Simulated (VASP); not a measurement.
# SnO (Pm) in VASP: single point with PBEsol

Aim: the single point of SnO with PBEsol.

All numbers are computed with VASP 6.6.1; they aren't measurements. Logs are shortened: lines on timing, memory, paths and dates and some standing lists are left out, and cuts for length are marked.

**1. The cell of the first run**

It takes space group Pm (No. 6, monoclinic). Conventional cell: a = 3.802 Å, b = 3.802 Å, c = 4.836 Å, α = 90.00°, β = 90.00°, γ = 90.00°. Within 2.9 Å of Sn (site symmetry m) lie 4 O at 2.22 to 2.40 Å. Sn (site symmetry m) has 4 O at 1.95 to 2.22 Å within 2.6 Å. O (site symmetry m) has 4 Sn at 1.95 to 2.40 Å and 2 O at 2.60 Å within 2.7 Å. O (site symmetry m) has 4 Sn at 2.22 Å and 4 O at 2.60 to 2.81 Å within 2.9 Å.

**2. Single point, PBEsol (atom 3 (O) moved by (-0.150, -0.300) A along x and z)**

Contents of INCAR:

```
SYSTEM = SnO
PREC = Accurate
ENCUT = 520
EDIFF = 1E-7
ISMEAR = 0
SIGMA = 0.15
LREAL = .False.
LASPH = .True.
NELM = 80
ALGO = Normal
ISIF = 2
LWAVE = .False.
LCHARG = .True.
GGA = PS
LELF = .True.
LVHAR = .True.
NBANDS = 28
```

Contents of KPOINTS:

```
Automatic mesh
0
Gamma
  12 12 10
  0 0 0
```

Contents of POSCAR:

```
SnO
1.0
    3.8020000000      0.0000000000      0.0000000000
    0.0000000000      3.8020000000      0.0000000000
    0.0000000000      0.0000000000      4.8360000000
Sn O
2 2
Direct
    0.0000000000      0.5000000000      0.2385000000
    0.5000000000      0.0000000000      0.7615000000
   -0.0394529195      0.0000000000     -0.0620347395
    0.5000000000      0.5000000000      0.0000000000
```

Potentials or basis: VASP PAW PBE potentials, release 64 (Sn_d, O).

The run is started by

```bash
$ cat potpaw_PBE.64/Sn_d/POTCAR potpaw_PBE.64/O/POTCAR > POTCAR
$ mpirun -np 1 vasp_std > vasp.out
```

OUTCAR:

```text
SYSTEM = SnO
   PREC = Accurate
   ENCUT = 520
   EDIFF = 1E-7
   ISMEAR = 0
   LREAL = .False.
   LASPH = .True.
   NELM = 80
   ISIF = 2
   GGA = PS

 ion  position               nearest neighbor table
   1  0.000  0.500  0.239-   4 2.22   4 2.22   3 2.40   3 2.40   2 3.54   2 3.54   2 3.54   2 3.54
                             2 3.69   2 3.69   2 3.69   2 3.69
   2  0.500  0.000  0.761-   3 1.95   3 2.22   4 2.22   4 2.22   1 3.54   1 3.54   1 3.54   1 3.54
                             1 3.69   1 3.69   1 3.69   1 3.69
   3  0.961  0.000  0.938-   2 1.95   2 2.22   1 2.40   1 2.40
   4  0.500  0.500  0.000-   1 2.22   2 2.22   2 2.22   1 2.22

  LATTYP: Found a simple tetragonal cell.
 ALAT       =     3.8020000000
 C/A-ratio  =     1.2719621252

  Lattice vectors:

 A1 = (   3.8020000000,   0.0000000000,   0.0000000000)
 A2 = (   0.0000000000,   3.8020000000,   0.0000000000)
 A3 = (   0.0000000000,   0.0000000000,   4.8360000000)

Analysis of symmetry for initial positions (statically):
=====================================================================
 Subroutine PRICEL returns:
 Original cell was already a primitive cell.

 Routine SETGRP: Setting up the symmetry group for a
 simple tetragonal supercell.

 Subroutine GETGRP returns: Found  2 space group operations
 (whereof  2 operations were pure point group operations)
 out of a pool of 16 trial point group operations.

The static configuration has the point symmetry C_1h.

Analysis of symmetry for dynamics (positions and initial velocities):
=====================================================================
 Subroutine PRICEL returns:
 Original cell was already a primitive cell.

 Routine SETGRP: Setting up the symmetry group for a
 simple tetragonal supercell.

 Subroutine GETGRP returns: Found  2 space group operations
 (whereof  2 operations were pure point group operations)
 out of a pool of 16 trial point group operations.

The dynamic configuration has the point symmetry C_1h.

 Subroutine INISYM returns: Found  2 space group operations
 (whereof  2 operations are pure point group operations),
 and found     1 'primitive' translations

----------------------------------------------------------------------------------------

                                     Primitive cell

  volume of cell :      69.9054

  direct lattice vectors                    reciprocal lattice vectors
     3.802000000  0.000000000  0.000000000     0.263019463  0.000000000  0.000000000
     0.000000000  3.802000000  0.000000000     0.000000000  0.263019463  0.000000000
     0.000000000  0.000000000  4.836000000     0.000000000  0.000000000  0.206782465

  length of vectors
     3.802000000  3.802000000  4.836000000     0.263019463  0.263019463  0.206782465

  position of ions in fractional coordinates (direct lattice)
     0.000000000  0.500000000  0.238500000
     0.500000000  0.000000000  0.761500000
     0.960547080  0.000000000  0.937965261
     0.500000000  0.500000000  0.000000000

  ion indices of the primitive-cell ions
   primitive index   ion index
                 1           1
                 2           2
                 3           3
                 4           4

----------------------------------------------------------------------------------------

 KPOINTS: Automatic mesh

Automatic generation of k-mesh.
 Grid dimensions read from file:
 generate k-points for:   12   12   10

 Generating k-lattice:

  Cartesian coordinates                     Fractional coordinates (reciprocal lattice)
     0.021918289  0.000000000  0.000000000     0.083333333  0.000000000  0.000000000
     0.000000000  0.021918289  0.000000000     0.000000000  0.083333333  0.000000000
     0.000000000  0.000000000  0.020678246     0.000000000  0.000000000  0.100000000

  Length of vectors
     0.021918289  0.021918289  0.020678246

  Shift w.r.t. Gamma in fractional coordinates (k-lattice)
     0.000000000  0.000000000  0.000000000

 Subroutine IBZKPT returns following result:
 ===========================================

 Found    434 irreducible k-points:

 Following reciprocal coordinates:
            Coordinates               Weight
  0.000000  0.000000  0.000000      1.000000
  0.083333  0.000000  0.000000      2.000000
  0.000000  0.083333  0.000000      2.000000
  0.166667  0.000000  0.000000      2.000000
  0.000000  0.166667  0.000000      2.000000
  0.250000  0.000000  0.000000      2.000000
[... 16 lines left out ...]
  0.500000  0.083333  0.000000      2.000000
 -0.083333  0.500000  0.000000      2.000000
 [... further k-points ...]
   k-points           NKPTS =    434   k-points in BZ     NKDIM =    434   number of bands    NBANDS=     28
   number of dos      NEDOS =    301   number of ions     NIONS =      4
   total plane-waves  NPLWV =  28224
   dimension x,y,z NGX =    28 NGY =   28 NGZ =   36
   dimension x,y,z NGXF=    56 NGYF=   56 NGZF=   72
   ions per type =               2   2
   NGX,Y,Z   is equivalent  to a cutoff of  12.24, 12.24, 12.38 a.u.
   NGXF,Y,Z  is equivalent  to a cutoff of  24.49, 24.49, 24.75 a.u.
 SYSTEM =  SnO
   PREC   = accura    normal or accurate (medium, high low for compatibility)
   ISTART =      0    job   : 0-new  1-cont  2-samecut
   ICHARG =      2    charge: 1-file 2-atom 10-const
   ISPIN  =      1    spin polarized calculation?
   LNONCOLLINEAR =      F non collinear calculations
   LSORBIT =      F    spin-orbit coupling
   LASPH  =      T    aspherical Exc in radial PAW
   ENCUT  =  520.0 eV  38.22 Ry    6.18 a.u.   7.07  7.07  8.99*2*pi/ulx,y,z
   NELM   =     80;   NELMIN=  2; NELMDL= -5     # of ELM steps
   EDIFF  = 0.1E-06   stopping-criterion for ELM
   LREAL  =      F    real-space projection
   EDIFFG = 0.1E-05   stopping-criterion for IOM
   NSW    =      0    number of steps for IOM
   IBRION =     -1    ionic relax: 0-MD 1-quasi-New 2-CG
   NFREE  =      0    steps in history (QN), initial steepest desc. (CG)
   ISIF   =      2    stress and relaxation
   ISYM   =      2    0-nonsym 1-usesym 2-fastsym
   POTIM  = 0.5000    time-step for ionic-motion
   TEBEG  =    0.0;   TEEND  =   0.0 temperature during run
   PSTRESS=    0.0 pullay stress
   NELECT =      40.0000    total number of electrons
   NUPDOWN=      -1.0000    fix difference up-down
   EMIN   =  10.00;   EMAX   =-10.00  energy-range for DOS
   EFERMI =   0.00;   METHOD = LEGACY
   ISMEAR =     0;   SIGMA  =   0.15  broadening in eV -4-tet -1-fermi 0-gaus
   EFERMI_NEDOS =   21; number of points for ismear=-14 and -15
   IALGO  =     38    algorithm
   IMIX   =      4    mixing-type and parameters
     AMIX     =   0.40;   BMIX     =  1.00
     AMIX_MAG =   1.60;   BMIX_MAG =  1.00
  volume/ion in A,a.u.               =      17.48       117.94
  Fermi-wavevector in a.u.,A,eV,Ry     =   1.359121  2.568365 25.132801  1.847209
  Thomas-Fermi vector in A             =   2.485896
   LORBIT       =      0    0 simple, 1 ext, 2 COOP (PROOUT), +10 PAW based schemes
   GGA     = PS    functional components
   LHFCALC =     F    Hartree Fock is set to
   AEXX    =    0.0000 exact exchange contribution
   IVDW    =     0    specifies the selected vdW correction
   LEPSILON=     F    determine dielectric tensor
   LRPA    =     F    only Hartree local field effects (RPA)
 non-spin polarized calculation
 Gauss-broadening in eV      SIGMA  =   0.15
  energy-cutoff  :      520.00
  volume of cell :       69.91
 maximum number of plane-waves:      1904
   NGX = 15   NGY = 15   NGZ = 17

 number of electron      39.9999996 magnetization

 Free energy of the ion-electron system (eV)
  ---------------------------------------------------
  ext. energy  EPLUGINS =         0.00000000
  ---------------------------------------------------
  free energy    TOTEN  =       -23.71057457 eV

  energy without entropy =      -23.70884857  energy(sigma->0) =      -23.70971157

 E-fermi :   7.0974     XC(G=0): -10.5003

 val. band max:        7.0623810492   @ k =   0.5000   0.5000   0.0000
 cond. band min:       7.1616302450   @ k =   0.5000   0.4167   0.0000
 fundamental gap:      0.0992491958
 Fermi energy:         7.0974443893

 k-point     1 :       0.0000    0.0000    0.0000
  band No.  band energies     occupation
      1     -15.0251      2.00000
      2     -14.6650      2.00000
      3     -14.5520      2.00000
      4     -14.5415      2.00000
      5     -14.5313      2.00000
      6     -14.5113      2.00000
[... 20 lines left out ...]
     27      13.9166      0.00000
     28      14.5648      0.00000

 k-point     2 :       0.0833    0.0000    0.0000
  band No.  band energies     occupation
      1     -15.0157      2.00000
      2     -14.6614      2.00000
      3     -14.5515      2.00000
      4     -14.5423      2.00000
      5     -14.5394      2.00000
      6     -14.5075      2.00000
[... 20 lines left out ...]
     27      13.7895      0.00000
     28      15.1608      0.00000

 k-point     3 :       0.0000    0.0833    0.0000
  band No.  band energies     occupation
      1     -15.0233      2.00000
      2     -14.6738      2.00000
      3     -14.5507      2.00000
      4     -14.5417      2.00000
      5     -14.5298      2.00000
      6     -14.5105      2.00000
[... 20 lines left out ...]
     27      14.2500      0.00000
     28      14.7718      0.00000

 k-point     4 :       0.1667    0.0000    0.0000
  band No.  band energies     occupation
      1     -14.9899      2.00000
      2     -14.6568      2.00000
      3     -14.5589      2.00000
      4     -14.5509      2.00000
      5     -14.5434      2.00000
      6     -14.4988      2.00000
[... 578 lines left out ...]
     27      15.4597      0.00000
     28      15.9472      0.00000

 k-point    23 :       0.5000    0.0833    0.0000
  band No.  band energies     occupation
      1     -14.8362      2.00000
      2     -14.8136      2.00000
      3     -14.5725      2.00000
      4     -14.5605      2.00000
      5     -14.5243      2.00000
      6     -14.4594      2.00000
[... 20 lines left out ...]
     27      15.1881      0.00000
     28      15.5270      0.00000

 k-point    24 :      -0.0833    0.5000    0.0000
  band No.  band energies     occupation
      1     -14.9833      2.00000
      2     -14.8203      2.00000
      3     -14.5582      2.00000
      4     -14.5293      2.00000
      5     -14.5032      2.00000
      6     -14.4981      2.00000
[... 20 lines left out ...]
     27      15.5491      0.00000
     28      15.9117      0.00000

 [... further k-points ...]

------------------------ aborting loop because EDIFF is reached ----------------------------------------

  FORCE on cell =-STRESS in cart. coord.  units (eV):
  Direction    XX          YY          ZZ          XY          YZ          ZX
  --------------------------------------------------------------------------------------
  -------------------------------------------------------------------------------------
  Total        4.3336402     -1.0246767      0.4692084      0.0000000      0.0000000      1.3325583
  in kB       99.3237051    -23.4848030     10.7538972      0.0000000      0.0000000     30.5412120
  external PRESSURE =      28.8642664 kB  Pullay stress =       0.0000000 kB

 VOLUME and BASIS-vectors are now :
 -----------------------------------------------------------------------------
  energy-cutoff  :      520.00
  volume of cell :       69.91
      direct lattice vectors                 reciprocal lattice vectors
     3.802000000  0.000000000  0.000000000     0.263019463  0.000000000  0.000000000
     0.000000000  3.802000000  0.000000000     0.000000000  0.263019463  0.000000000
     0.000000000  0.000000000  4.836000000     0.000000000  0.000000000  0.206782465

 POSITION                                       TOTAL-FORCE (eV/Angst)
 -----------------------------------------------------------------------------------
      0.00000      1.90100      1.15339        -0.118754      0.000000     -0.450308
      1.90100      0.00000      3.68261        -1.831121      0.000000     -1.913181
      3.65200      0.00000      4.53600         2.652314      0.000000      2.399762
      1.90100      1.90100      0.00000        -0.702439      0.000000     -0.036273
 -----------------------------------------------------------------------------------
    total drift:                               -0.000301      0.000000     -0.000315

  FREE ENERGIE OF THE ION-ELECTRON SYSTEM (eV)
  ---------------------------------------------------
  free  energy   TOTEN  =       -23.7105745711 eV

  energy  without entropy=      -23.7088485717  energy(sigma->0) =      -23.70971157
```

Run time: 11 min. Hardware: 1 thread of Intel Xeon 8481C, shared host; peak memory 0.71 GiB.

What came out:

```
Free energy            : -23.7106 eV
Pressure               : 2.9 GPa
Largest force          : 3.577 eV/Å
Band gap on the k mesh : zero (bands 20 and 21 overlap by 0.13 eV)
```

Forces on the atoms (eV/Å):
```
Sn  -0.119  0.000 -0.450
Sn  -1.831  0.000 -1.913
O    2.652  0.000  2.400
O   -0.702  0.000 -0.036
```

Caveat: the cell differs from its parent crystal (atom 3 (O) moved by (-0.150, -0.300) A along x and z); the stress differs along the axes, from -2 to 10 GPa; semilocal functionals underestimate gaps, and a narrow one can read as zero; the PAW data sets were made with another functional, which shifts forces and pressure a little; spin-orbit coupling is left out, which moves the levels of the heavy elements.

The gap in the log of VASP goes by the Fermi energy; the results here count the filled bands.